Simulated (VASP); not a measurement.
Wanted: the native input for a VASP 6.6.1 run.

| Item | Value |
| --- | --- |
| Task | single point |
| Functional | r2SCAN |
| Potentials or basis | VASP PAW PBE potentials, release 64 (Pb_d, Au) |
| Cutoff | 520 eV |
| k mesh | 8 × 8 × 8 |
| Occupations | gaussian, width 0.02 eV |
| Spin | no spin polarisation |
| Dipole correction | no |
| Further INCAR settings | ALGO = Normal; EDIFF = 1e-07; NBANDS = 45 |

The system is PbAu2.

```
CELL_PARAMETERS angstrom
0.00000 4.06226 4.06226
4.06226 0.00000 4.06226
4.06226 4.06226 0.00000
ATOMIC_POSITIONS crystal
Pb 0.50000 0.50000 0.50000
Pb 0.75000 0.75000 0.75000
Au 0.12500 0.12500 0.12500
Au 0.62500 0.12500 0.12500
Au 0.12500 0.12500 0.62500
Au 0.12500 0.62500 0.12500
```

The input as run:

POSCAR

```
PbAu2
1.0
    0.0000000000      4.0622555408      4.0622555408
    4.0622555408      0.0000000000      4.0622555408
    4.0622555408      4.0622555408      0.0000000000
Pb Au
2 4
Direct
    0.5000000000      0.5000000000      0.5000000000
    0.7500000000      0.7500000000      0.7500000000
    0.1250000000      0.1250000000      0.1250000000
    0.6250000000      0.1250000000      0.1250000000
    0.1250000000      0.1250000000      0.6250000000
    0.1250000000      0.6250000000      0.1250000000
```

INCAR.step1

```
SYSTEM = PbAu2
PREC = Accurate ; ENCUT = 520
ISMEAR = 0 ; SIGMA = 0.02
LREAL = .False. ; LASPH = .True.
NELM = 60 ; NBANDS = 45
GGA = PE ; ALGO = Normal
EDIFF = 1E-4 ; LWAVE = .True.
LCHARG = .False.
```

INCAR.step2

```
SYSTEM = PbAu2
PREC = Accurate ; ENCUT = 520
EDIFF = 1E-7 ; ISMEAR = 0
SIGMA = 0.02 ; LREAL = .False.
LASPH = .True. ; NELM = 60
ALGO = Normal ; ISIF = 2
LWAVE = .False. ; LCHARG = .False.
METAGGA = R2SCAN ; LMIXTAU = .True.
NBANDS = 45 ; ISTART = 1
```

KPOINTS

```
regular mesh
0
Gamma
  8 8 8
  0 0 0
```

Potentials or basis: VASP PAW PBE potentials, release 64 (Pb_d, Au).

Run with:

```console
$ cat potpaw_PBE.64/Pb_d/POTCAR potpaw_PBE.64/Au/POTCAR > POTCAR
$ cp INCAR.step1 INCAR
$ mpirun -np 1 vasp_std > vasp.out
$ cp INCAR.step2 INCAR
$ mpirun -np 1 vasp_std > vasp.out
```

Results of the run:

```yaml
Pressure: -2.5 GPa
```

Caveat: the PAW data sets were made with another functional, which shifts forces and pressure a little.

Wall time 35 min on 1 thread of Intel Xeon 8259CL, on a shared host, peak memory 0.41 GiB.
